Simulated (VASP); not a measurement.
# MgW (Cmmm) in VASP: a series of runs

The runs below take MgW through single point, relaxation of cell and atoms, with PBE.

Program: VASP 6.6.1. These are calculated values, not measurements. Logs are shortened: lines on timing, memory, paths and dates and some standing lists are left out, and cuts for length are marked.

### 1 The cell of the first run

Symmetry: Cmmm, No. 65, orthorhombic system. The conventional cell has a = 3.241 Å, b = 4.411 Å, c = 4.797 Å, α = 90.00°, β = 90.00°, γ = 90.00°. Within 3.6 Å of Mg (site symmetry mmm) lie 6 Mg at 2.74 to 3.24 Å and 8 W at 2.89 to 3.26 Å. W (site symmetry mmm) has 6 W at 2.74 to 3.24 Å and 8 Mg at 2.89 to 3.26 Å within 3.6 Å.

### 2 Single point, PBE

INCAR

```
  PREC = Accurate
  ENCUT = 600
  EDIFF = 1E-6
  ISMEAR = 0
  SIGMA = 0.1
  LREAL = False
  LASPH = True
  NELM = 120
  ALGO = Normal
  ISIF = 2
  LWAVE = False
  LCHARG = False
  GGA = PE
  NBANDS = 15
  GGA_COMPAT = False
```

KPOINTS

```
regular mesh
0
Gamma
  6 6 4
```

POSCAR

```
MgW
1.0
    1.6206469887     -2.2053298137      0.0000000000
    1.6206469887      2.2053298137      0.0000000000
    0.0000000000      0.0000000000      4.7971076020
Mg W
1 1
Direct
    0.5000000000      0.5000000000      0.5000000000
    0.0000000000      0.0000000000      0.0000000000
```

Potentials or basis: VASP PAW PBE potentials, release 64 (Mg, W_sv).

Launch:

```bash
> cat potpaw_PBE.64/Mg/POTCAR potpaw_PBE.64/W_sv/POTCAR > POTCAR
> mpirun -np 1 vasp_std > vasp.out
```

OUTCAR:

```text
PREC = Accurate
   ENCUT = 600
   EDIFF = 1E-6
   ISMEAR = 0
   LREAL = False
   LASPH = True
   NELM = 120
   ISIF = 2
   GGA = PE

 ion  position               nearest neighbor table
   1  0.500  0.500  0.500-   2 2.89   2 2.89   2 2.89   2 2.89   2 3.26   2 3.26   2 3.26   2 3.26

   2  0.000  0.000  0.000-   1 2.89   1 2.89   1 2.89   1 2.89   1 3.26   1 3.26   1 3.26   1 3.26

  LATTYP: Found a base centered orthorhombic cell.
 ALAT       =     3.2412939774
 B/A-ratio  =     1.3607712408
 C/A-ratio  =     1.4799976909

  Lattice vectors:

 A1 = (   1.6206469887,  -2.2053298137,   0.0000000000)
 A2 = (   1.6206469887,   2.2053298137,   0.0000000000)
 A3 = (   0.0000000000,   0.0000000000,   4.7971076020)

Analysis of symmetry for initial positions (statically):
=====================================================================
 Subroutine PRICEL returns:
 Original cell was already a primitive cell.

 Routine SETGRP: Setting up the symmetry group for a
 base centered orthorhombic supercell.

 Subroutine GETGRP returns: Found  8 space group operations
 (whereof  8 operations were pure point group operations)
 out of a pool of  8 trial point group operations.

The static configuration has the point symmetry D_2h.

Analysis of symmetry for dynamics (positions and initial velocities):
=====================================================================
 Subroutine PRICEL returns:
 Original cell was already a primitive cell.

 Routine SETGRP: Setting up the symmetry group for a
 base centered orthorhombic supercell.

 Subroutine GETGRP returns: Found  8 space group operations
 (whereof  8 operations were pure point group operations)
 out of a pool of  8 trial point group operations.

The dynamic configuration has the point symmetry D_2h.

 Subroutine INISYM returns: Found  8 space group operations
 (whereof  8 operations are pure point group operations),
 and found     1 'primitive' translations

----------------------------------------------------------------------------------------

                                     Primitive cell

  volume of cell :      34.2903

  direct lattice vectors                    reciprocal lattice vectors
     1.620646989 -2.205329814  0.000000000     0.308518760 -0.226723457  0.000000000
     1.620646989  2.205329814  0.000000000     0.308518760  0.226723457  0.000000000
     0.000000000  0.000000000  4.797107602     0.000000000  0.000000000  0.208458947

  length of vectors
     2.736782097  2.736782097  4.797107602     0.382867277  0.382867277  0.208458947

  position of ions in fractional coordinates (direct lattice)
     0.500000000  0.500000000  0.500000000
     0.000000000  0.000000000  0.000000000

  ion indices of the primitive-cell ions
   primitive index   ion index
                 1           1
                 2           2

----------------------------------------------------------------------------------------

 KPOINTS: regular mesh

Automatic generation of k-mesh.
 Grid dimensions read from file:
 generate k-points for:    6    6    4

 Generating k-lattice:

  Cartesian coordinates                     Fractional coordinates (reciprocal lattice)
     0.051419793 -0.037787243  0.000000000     0.166666667  0.000000000  0.000000000
     0.051419793  0.037787243  0.000000000     0.000000000  0.166666667  0.000000000
     0.000000000  0.000000000  0.052114737     0.000000000  0.000000000  0.250000000

  Length of vectors
     0.063811213  0.063811213  0.052114737

  Shift w.r.t. Gamma in fractional coordinates (k-lattice)
     0.000000000  0.000000000  0.000000000

 Subroutine IBZKPT returns following result:
 ===========================================

 Found     39 irreducible k-points:

 Following reciprocal coordinates:
            Coordinates               Weight
  0.000000  0.000000  0.000000      1.000000
  0.166667  0.000000  0.000000      4.000000
  0.333333  0.000000  0.000000      4.000000
  0.500000  0.000000  0.000000      2.000000
  0.166667  0.166667  0.000000      2.000000
  0.333333  0.166667  0.000000      4.000000
[... 16 lines left out ...]
  0.333333  0.333333  0.250000      4.000000
  0.500000  0.333333  0.250000      8.000000
 [... further k-points ...]
   k-points           NKPTS =     39   k-points in BZ     NKDIM =     39   number of bands    NBANDS=     15
   number of dos      NEDOS =    301   number of ions     NIONS =      2
   total plane-waves  NPLWV =  23040
   dimension x,y,z NGX =    24 NGY =   24 NGZ =   40
   dimension x,y,z NGXF=    48 NGYF=   48 NGZF=   80
   ions per type =               1   1
   NGX,Y,Z   is equivalent  to a cutoff of  14.58, 14.58, 13.86 a.u.
   NGXF,Y,Z  is equivalent  to a cutoff of  29.16, 29.16, 27.72 a.u.
 SYSTEM =  unknown system
   PREC   = accura    normal or accurate (medium, high low for compatibility)
   ISTART =      0    job   : 0-new  1-cont  2-samecut
   ICHARG =      2    charge: 1-file 2-atom 10-const
   ISPIN  =      1    spin polarized calculation?
   LNONCOLLINEAR =      F non collinear calculations
   LSORBIT =      F    spin-orbit coupling
   LASPH  =      T    aspherical Exc in radial PAW
   ENCUT  =  600.0 eV  44.10 Ry    6.64 a.u.   5.47  5.47  9.58*2*pi/ulx,y,z
   NELM   =    120;   NELMIN=  2; NELMDL= -5     # of ELM steps
   EDIFF  = 0.1E-05   stopping-criterion for ELM
   LREAL  =      F    real-space projection
   EDIFFG = 0.1E-04   stopping-criterion for IOM
   NSW    =      0    number of steps for IOM
   IBRION =     -1    ionic relax: 0-MD 1-quasi-New 2-CG
   NFREE  =      0    steps in history (QN), initial steepest desc. (CG)
   ISIF   =      2    stress and relaxation
   ISYM   =      2    0-nonsym 1-usesym 2-fastsym
   POTIM  = 0.5000    time-step for ionic-motion
   TEBEG  =    0.0;   TEEND  =   0.0 temperature during run
   PSTRESS=    0.0 pullay stress
   NELECT =      16.0000    total number of electrons
   NUPDOWN=      -1.0000    fix difference up-down
   EMIN   =  10.00;   EMAX   =-10.00  energy-range for DOS
   EFERMI =   0.00;   METHOD = LEGACY
   ISMEAR =     0;   SIGMA  =   0.10  broadening in eV -4-tet -1-fermi 0-gaus
   EFERMI_NEDOS =   21; number of points for ismear=-14 and -15
   IALGO  =     38    algorithm
   IMIX   =      4    mixing-type and parameters
     AMIX     =   0.40;   BMIX     =  1.00
     AMIX_MAG =   1.60;   BMIX_MAG =  1.00
  volume/ion in A,a.u.               =      17.15       115.70
  Fermi-wavevector in a.u.,A,eV,Ry     =   1.269768  2.399513 21.936817  1.612311
  Thomas-Fermi vector in A             =   2.402791
   LORBIT       =      0    0 simple, 1 ext, 2 COOP (PROOUT), +10 PAW based schemes
   GGA     = PE    functional components
   LHFCALC =     F    Hartree Fock is set to
   AEXX    =    0.0000 exact exchange contribution
   IVDW    =     0    specifies the selected vdW correction
   LEPSILON=     F    determine dielectric tensor
   LRPA    =     F    only Hartree local field effects (RPA)
 non-spin polarized calculation
 Gauss-broadening in eV      SIGMA  =   0.10
  energy-cutoff  :      600.00
  volume of cell :       34.29
 maximum number of plane-waves:      1172
 NGX is ok and might be reduce to    24

 number of electron      15.9999998 magnetization

 Free energy of the ion-electron system (eV)
  ---------------------------------------------------
  ext. energy  EPLUGINS =         0.00000000
  ---------------------------------------------------
  free energy    TOTEN  =       -13.59206315 eV

  energy without entropy =      -13.58304273  energy(sigma->0) =      -13.58755294

 E-fermi :   6.7885     XC(G=0): -11.3429

 val. band max:        6.7861547263   @ k =   0.3333   0.0000   0.5000
 cond. band min:       6.8074620783   @ k =   0.5000   0.1667   0.5000
 fundamental gap:      0.0213073520
 Fermi energy:         6.7885147389

 k-point     1 :       0.0000    0.0000    0.0000
  band No.  band energies     occupation
      1     -67.0006      2.00000
      2     -31.3004      2.00000
      3     -30.7423      2.00000
      4     -30.5930      2.00000
      5      -1.4172      2.00000
      6       2.6555      2.00000
      7       4.6220      2.00000
      8       5.9284      2.00000
      9       9.0477      0.00000
     10       9.4488      0.00000
     11       9.9411      0.00000
     12      11.1955      0.00000
     13      19.5334      0.00000
     14      19.5979      0.00000
     15      21.0599      0.00000

 k-point     2 :       0.1667    0.0000    0.0000
  band No.  band energies     occupation
      1     -66.9845      2.00000
      2     -31.2727      2.00000
      3     -30.9219      2.00000
      4     -30.6542      2.00000
      5      -0.6511      2.00000
      6       3.3124      2.00000
      7       4.9891      2.00000
      8       5.2789      2.00000
      9       9.2436      0.00000
     10       9.4498      0.00000
     11       9.8278      0.00000
     12      11.3942      0.00000
     13      15.4418      0.00000
     14      19.8602      0.00000
     15      21.7166      0.00000

 k-point     3 :       0.3333    0.0000    0.0000
  band No.  band energies     occupation
      1     -66.9522      2.00000
      2     -31.3681      2.00000
      3     -31.2168      2.00000
      4     -30.6684      2.00000
      5       1.1936      2.00000
      6       3.8927      2.00000
      7       4.1853      2.00000
      8       6.1437      2.00000
      9       9.4362      0.00000
     10       9.7889      0.00000
     11      10.5560      0.00000
     12      11.4651      0.00000
     13      12.5301      0.00000
     14      18.4563      0.00000
     15      19.0898      0.00000

 k-point     4 :       0.5000    0.0000    0.0000
  band No.  band energies     occupation
      1     -66.9360      2.00000
      2     -31.5869      2.00000
      3     -31.1886      2.00000
      4     -30.6701      2.00000
      5       2.4594      2.00000
      6       3.7009      2.00000
      7       4.4767      2.00000
      8       5.4652      2.00000
      9       9.3949      0.00000
     10      10.0672      0.00000
     11      11.0680      0.00000
     12      12.3443      0.00000
     13      12.5913      0.00000
     14      17.2319      0.00000
     15      17.9920      0.00000
[... 307 lines left out ...]
 k-point    22 :      -0.1667    0.1667    0.2500
  band No.  band energies     occupation
      1     -66.9714      2.00000
      2     -31.2538      2.00000
      3     -30.8709      2.00000
      4     -30.8671      2.00000
      5       0.1252      2.00000
      6       2.9759      2.00000
      7       5.4315      2.00000
      8       5.9448      2.00000
      9       7.4568      0.00000
     10       8.2941      0.00000
     11       9.3024      0.00000
     12      13.8523      0.00000
     13      17.2839      0.00000
     14      18.2243      0.00000
     15      21.5046      0.00000

 k-point    23 :       0.3333    0.3333    0.2500
  band No.  band energies     occupation
      1     -66.9082      2.00000
      2     -31.3860      2.00000
      3     -31.2350      2.00000
      4     -31.1450      2.00000
      5       4.0843      2.00000
      6       4.7831      2.00000
      7       5.0221      2.00000
      8       5.8418      2.00000
      9       6.7201      1.66681
     10      10.0880      0.00000
     11      11.1830      0.00000
     12      11.6257      0.00000
     13      13.6317      0.00000
     14      16.5349      0.00000
     15      16.9165      0.00000

 k-point    24 :       0.5000    0.3333    0.2500
  band No.  band energies     occupation
      1     -66.8965      2.00000
      2     -31.5546      2.00000
      3     -31.1734      2.00000
      4     -31.1289      2.00000
      5       3.2190      2.00000
      6       3.9247      2.00000
      7       5.5955      2.00000
      8       6.3159      2.00000
      9       7.5896      0.00000
     10      10.3162      0.00000
     11      10.9774      0.00000
     12      13.2440      0.00000
     13      14.2169      0.00000
     14      16.1646      0.00000
     15      16.8268      0.00000

 [... further k-points ...]

------------------------ aborting loop because EDIFF is reached ----------------------------------------

  FORCE on cell =-STRESS in cart. coord.  units (eV):
  Direction    XX          YY          ZZ          XY          YZ          ZX
  --------------------------------------------------------------------------------------
  -------------------------------------------------------------------------------------
  Total        0.5954704     -1.0742952      0.1840034      0.0000000      0.0000000      0.0000000
  in kB       27.8227039    -50.1952670      8.5973561      0.0000000      0.0000000      0.0000000
  external PRESSURE =      -4.5917357 kB  Pullay stress =       0.0000000 kB

 VOLUME and BASIS-vectors are now :
 -----------------------------------------------------------------------------
  energy-cutoff  :      600.00
  volume of cell :       34.29
      direct lattice vectors                 reciprocal lattice vectors
     1.620646989 -2.205329814  0.000000000     0.308518760 -0.226723457  0.000000000
     1.620646989  2.205329814  0.000000000     0.308518760  0.226723457  0.000000000
     0.000000000  0.000000000  4.797107602     0.000000000  0.000000000  0.208458947

 POSITION                                       TOTAL-FORCE (eV/Angst)
 -----------------------------------------------------------------------------------
      1.62065      0.00000      2.39855        -0.000000      0.000000      0.000000
      0.00000      0.00000      0.00000         0.000000      0.000000      0.000000
 -----------------------------------------------------------------------------------
    total drift:                                0.000000     -0.000000      0.000000

  FREE ENERGIE OF THE ION-ELECTRON SYSTEM (eV)
  ---------------------------------------------------
  free  energy   TOTEN  =       -13.5920631494 eV

  energy  without entropy=      -13.5830427337  energy(sigma->0) =      -13.58755294
```

Run time: 12 s. Hardware: 1 thread of Intel Xeon (Emerald Rapids), shared host; peak memory 0.18 GiB.

What came out:

- Free energy: -13.5921 eV
- Pressure: -0.5 GPa
- Band gap on the k mesh: zero (bands 8 and 9 overlap by 1.17 eV)

Stress tensor (GPa, compression positive):
```
 2.78  0.00  0.00
 0.00 -5.02  0.00
 0.00  0.00  0.86
```

Levels at points of the mesh, in eV from the Fermi level:
```csv
k point,band 4,band 5,band 6,band 7,band 8,band 9,band 10,band 11,band 12,band 13
"(0.00, 0.00, 0.00)",-37.38,-8.21,-4.13,-2.17,-0.86,2.26,2.66,3.15,4.41,12.74
"(0.50, 0.00, 0.00)",-37.46,-4.33,-3.09,-2.31,-1.32,2.61,3.28,4.28,5.56,5.80
"(0.50, 0.50, 0.00)",-37.90,-4.33,-2.52,-0.88,-0.08,0.07,6.26,6.33,6.44,7.41
"(0.00, 0.00, 0.50)",-37.38,-6.91,-5.72,-2.15,-1.89,2.23,2.71,3.08,6.83,11.69
"(0.50, 0.00, 0.50)",-37.46,-3.94,-3.90,-0.97,-0.42,0.43,2.48,3.31,4.64,8.52
"(0.50, 0.50, 0.50)",-37.90,-4.20,-3.23,-0.27,0.76,2.19,2.70,4.45,6.26,7.39
```

Caveat: the k points lie up to 0.40 Å⁻¹ apart, too coarse for converged energies and pressures of a metal; spin-orbit coupling is left out, which moves the levels of the heavy elements.

### 3 Relaxation of cell and atoms, PBE

INCAR

```
PREC     = Accurate       # precision mode
ENCUT    = 600            # plane-wave cutoff, eV
EDIFF    = 1E-7           # SCF threshold, eV
ISMEAR   = 0              # smearing method
SIGMA    = 0.1            # smearing width, eV
LREAL    = False          # projectors in reciprocal space
LASPH    = True           # aspherical terms in the spheres
NELM     = 80             # most SCF steps
ALGO     = Fast           # electronic algorithm
ISIF     = 3              # what is computed and relaxed
LWAVE    = False          # write WAVECAR
LCHARG   = False          # write CHGCAR
GGA      = PE             # functional
IBRION   = 2              # ionic algorithm
NSW      = 100            # ionic steps
EDIFFG   = -0.01          # ionic threshold
```

KPOINTS

```
regular mesh
0
Gamma
  18 18 10
```

POSCAR

```
MgW
1.0
    1.6235789562     -2.2032376547      0.0000000000
    1.6235789562      2.2032376547      0.0000000000
    0.0000000000      0.0000000000      4.7942543178
Mg W
1 1
Direct
    0.5000000000      0.5000000000      0.5000000000
    0.0000000000      0.0000000000      0.0000000000
```

Potentials or basis: VASP PAW PBE potentials, release 64 (Mg, W_sv).

Launch:

```bash
> cat potpaw_PBE.64/Mg/POTCAR potpaw_PBE.64/W_sv/POTCAR > POTCAR
> mpirun -np 1 vasp_std > vasp.out
```

Run time: 17 min. Hardware: 1 thread of Oxide Virtual Turin-like, shared host; peak memory 0.43 GiB.

It converged, with:

```yaml
Free_energy: -13.5602 eV
Relaxed_volume: 17.11 Å³/atom
Relaxed_cell: a = 2.725 Å, b = 2.725 Å, c = 4.735 Å, α = 90.00°, β = 90.00°, γ = 103.31°
Space_group_after_relaxing_to_0.1_Å: Cmmm (No. 65)
Energy_gained_by_relaxing: 5.8 meV/atom
Ionic_steps: 8
Pressure_after_relaxing: 0.0 GPa
Band_gap_on_the_k_mesh: zero (bands 8 and 9 overlap by 1.48 eV)
```

Step by step:
```
step  energy change (eV)  largest force (eV/Å)  pressure (GPa)  volume (Å³)
   1              0.0000                0.0000           -0.15        34.30
   2             -0.0042                0.0000            0.27        34.22
   3             -0.0060                0.0000            0.80        34.12
   4             -0.0083                0.0000            0.33        34.21
   5             -0.0107                0.0000           -0.72        34.42
   6             -0.0107                0.0000           -0.80        34.44
   7             -0.0115                0.0000           -0.29        34.29
   8             -0.0116                0.0000            0.01        34.21
```

Final structure:
```
Mg W
1.0
     1.69049   -2.13702    0.00000
     1.69049    2.13702    0.00000
     0.00000    0.00000    4.73541
Mg W
1 1
Direct
  0.50000 0.50000 0.50000
  0.00000 0.00000 0.00000
```

Levels at points of the mesh, in eV from the Fermi level:
```tsv
k point	band 5	band 6	band 7	band 8	band 9	band 10	band 11	band 12
(0.00, 0.00, 0.00)	-8.13	-3.98	-2.52	-0.65	2.29	3.12	3.49	4.81
(0.50, 0.00, 0.00)	-4.21	-3.03	-2.20	-1.42	2.67	2.90	4.36	5.62
(0.50, 0.50, 0.00)	-4.26	-2.26	-0.66	-0.45	0.60	5.36	6.62	6.87
(0.00, 0.00, 0.50)	-6.78	-5.61	-2.49	-1.69	2.25	3.03	3.54	7.15
(0.50, 0.00, 0.50)	-3.95	-3.66	-0.99	-0.32	0.37	2.67	2.79	4.79
(0.50, 0.50, 0.50)	-4.14	-2.95	-0.72	1.04	2.68	3.30	5.06	6.63
```

Caveat: spin-orbit coupling is left out, which moves the levels of the heavy elements.

The gap in the log of VASP goes by the Fermi energy; the results here count the filled bands.